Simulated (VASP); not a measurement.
# Br (Cmce) in VASP: a series of runs, part 2 of 2

VASP 6.6.1. Earlier steps stand in the parts before.

**3. Single point, r2SCAN**

Contents of POSCAR:

```
Br
1.0
    3.3632500000     -2.3225500000      0.0000000000
    3.3632500000      2.3225500000      0.0000000000
    0.0000000000      0.0000000000      8.7023000000
Br
4
Direct
    0.8651000000      0.1349000000      0.1099000000
    0.6349000000      0.3651000000      0.6099000000
    0.1349000000      0.8651000000      0.8901000000
    0.3651000000      0.6349000000      0.3901000000
```

Contents of INCAR.step1:

```
SYSTEM = Br
PREC = Accurate
ENCUT = 550
ISMEAR = 0
SIGMA = 0.01
LREAL = .FALSE.
LASPH = .TRUE.
NELM = 120
NBANDS = 22
GGA = PE
ALGO = Normal
EDIFF = 1E-5
LWAVE = .TRUE.
LCHARG = .FALSE.
GGA_COMPAT = .FALSE.
```

Contents of INCAR.step2:

```
SYSTEM = Br
PREC = Accurate
ENCUT = 550
EDIFF = 1E-6
ISMEAR = 0
SIGMA = 0.01
LREAL = .FALSE.
LASPH = .TRUE.
NELM = 120
ALGO = Normal
ISIF = 2
LWAVE = .FALSE.
LCHARG = .FALSE.
METAGGA = R2SCAN
LMIXTAU = .TRUE.
NBANDS = 22
ISTART = 1
GGA_COMPAT = .FALSE.
```

Contents of KPOINTS:

```
regular mesh
0
G
  4 4 2
  0 0 0
```

Potentials or basis: VASP PAW PBE potentials, release 64 (Br).

The run is started by

```bash
cat potpaw_PBE.64/Br/POTCAR > POTCAR
cp INCAR.step1 INCAR
mpirun -np 1 vasp_std > vasp.out
cp INCAR.step2 INCAR
mpirun -np 1 vasp_std > vasp.out
```

OUTCAR:

```text
SYSTEM = Br
   PREC = Accurate
   ENCUT = 550
   EDIFF = 1E-6
   ISMEAR = 0
   LREAL = .FALSE.
   LASPH = .TRUE.
   NELM = 120
   ISIF = 2
   METAGGA = R2SCAN
   ISTART = 1

 ion  position               nearest neighbor table
   1  0.865  0.135  0.110-   3 2.29
   2  0.635  0.365  0.610-   4 2.29
   3  0.135  0.865  0.890-   1 2.29
   4  0.365  0.635  0.390-   2 2.29

  LATTYP: Found a base centered orthorhombic cell.
 ALAT       =     4.6451000000
 B/A-ratio  =     1.4480850789
 C/A-ratio  =     1.8734365245

  Lattice vectors:

 A1 = (  -3.3632500000,  -2.3225500000,   0.0000000000)
 A2 = (   3.3632500000,  -2.3225500000,   0.0000000000)
 A3 = (   0.0000000000,   0.0000000000,   8.7023000000)

Analysis of symmetry for initial positions (statically):
=====================================================================
 Subroutine PRICEL returns:
 Original cell was already a primitive cell.

 Routine SETGRP: Setting up the symmetry group for a
[... 159 lines left out ...]
  free energy    TOTEN  =       -52.95980151 eV

  energy without entropy =      -52.95980151  energy(sigma->0) =      -52.95980151

 E-fermi :  -0.6261     XC(G=0):  -8.2713

 val. band max:       -0.7264950603   @ k =   0.5000  -0.0000   0.5000
 cond. band min:       1.4366589184   @ k =   0.0000   0.0000   0.0000
 fundamental gap:      2.1631539787
 Fermi energy:        -0.6261016297

 k-point     1 :       0.0000    0.0000    0.0000
  band No.  band energies     occupation
      1     -17.2524      2.00000
      2     -16.9262      2.00000
      3     -14.2647      2.00000
      4     -13.5632      2.00000
      5      -5.7857      2.00000
      6      -4.7616      2.00000
[... 339 lines left out ...]
     21       8.9917      0.00000
     22       8.9917      0.00000

------------------------ aborting loop because EDIFF is reached ----------------------------------------

  FORCE on cell =-STRESS in cart. coord.  units (eV):
  Direction    XX          YY          ZZ          XY          YZ          ZX
  --------------------------------------------------------------------------------------
  -------------------------------------------------------------------------------------
  Total        0.1869513      0.2491321      1.2844458      0.0000000      0.0000000      0.0000000
  in kB        2.2031844      2.9359722     15.1369407      0.0000000      0.0000000      0.0000000
  external PRESSURE =       6.7586991 kB  Pullay stress =       0.0000000 kB

 VOLUME and BASIS-vectors are now :
 -----------------------------------------------------------------------------
  energy-cutoff  :      550.00
  volume of cell :      135.95
      direct lattice vectors                 reciprocal lattice vectors
     3.363250000 -2.322550000  0.000000000     0.148665725 -0.215280618  0.000000000
     3.363250000  2.322550000  0.000000000     0.148665725  0.215280618  0.000000000
     0.000000000  0.000000000  8.702300000     0.000000000  0.000000000  0.114912150

 POSITION                                       TOTAL-FORCE (eV/Angst)
 -----------------------------------------------------------------------------------
      3.36325     -1.69593      0.95638         0.000000      0.282884      0.503321
      3.36325     -0.62662      5.30753         0.000000     -0.282884      0.503321
      3.36325      1.69593      7.74592         0.000000     -0.282884     -0.503321
      3.36325      0.62662      3.39477         0.000000      0.282884     -0.503321
 -----------------------------------------------------------------------------------
    total drift:                               -0.000000      0.000000      0.000000

  FREE ENERGIE OF THE ION-ELECTRON SYSTEM (eV)
  ---------------------------------------------------
  free  energy   TOTEN  =       -52.9598015064 eV

  energy  without entropy=      -52.9598015064  energy(sigma->0) =      -52.95980151
```

OUTCAR.step1:

```text
SYSTEM = Br
   PREC = Accurate
   ENCUT = 550
   ISMEAR = 0
   LREAL = .FALSE.
   LASPH = .TRUE.
   NELM = 120
[... 568 lines left out ...]
      3.36325     -0.62662      5.30753         0.000000     -0.420076      0.768079
      3.36325      1.69593      7.74592         0.000000     -0.420076     -0.768079
      3.36325      0.62662      3.39477         0.000000      0.420076     -0.768079
 -----------------------------------------------------------------------------------
    total drift:                                0.000000      0.000000      0.000000

  FREE ENERGIE OF THE ION-ELECTRON SYSTEM (eV)
  ---------------------------------------------------
  free  energy   TOTEN  =        -6.3715304645 eV

  energy  without entropy=       -6.3715304645  energy(sigma->0) =       -6.37153046
```

OSZICAR.step1:

```text
N       E                     dE             d eps       ncg     rms          rms(c)
DAV:   1     0.180212766511E+03    0.18021E+03   -0.11584E+04   616   0.110E+03
DAV:   2     0.766218135211E+01   -0.17255E+03   -0.16707E+03   860   0.190E+02
DAV:   3    -0.663191141133E+01   -0.14294E+02   -0.14233E+02   772   0.608E+01
DAV:   4    -0.678470819502E+01   -0.15280E+00   -0.15274E+00   720   0.754E+00
DAV:   5    -0.678610515646E+01   -0.13970E-02   -0.13968E-02   780   0.714E-01    0.110E+01
DAV:   6    -0.648300583656E+01    0.30310E+00   -0.20464E-01   718   0.237E+00    0.720E+00
DAV:   7    -0.638037988148E+01    0.10263E+00   -0.46545E-01   724   0.352E+00    0.603E-01
DAV:   8    -0.637134374417E+01    0.90361E-02   -0.53826E-02   676   0.122E+00    0.313E-01
DAV:   9    -0.637141415156E+01   -0.70407E-04   -0.10187E-03   742   0.192E-01    0.711E-02
DAV:  10    -0.637152800308E+01   -0.11385E-03   -0.13529E-04   704   0.698E-02    0.632E-02
DAV:  11    -0.637153046446E+01   -0.24614E-05   -0.28097E-05   742   0.292E-02
   1 F= -.63715305E+01 E0= -.63715305E+01  d E =-.211722E-58
```

Wall time 1.9 min (1 thread of Intel Xeon (Emerald Rapids), shared host); peak memory 0.28 GiB.

Results:

- Free energy: -52.9598 eV
- Pressure: 0.7 GPa
- Largest force: 0.577 eV/Å
- Band gap on the k mesh: 2.16 eV (least direct gap 2.23 eV)

Forces on the atoms (eV/Å):
```
Br   0.000  0.283  0.503
Br   0.000 -0.283  0.503
Br   0.000 -0.283 -0.503
Br   0.000  0.283 -0.503
```

Caveat: the PAW data sets were made with another functional, which shifts forces and pressure a little. A k mesh can miss the band edges.
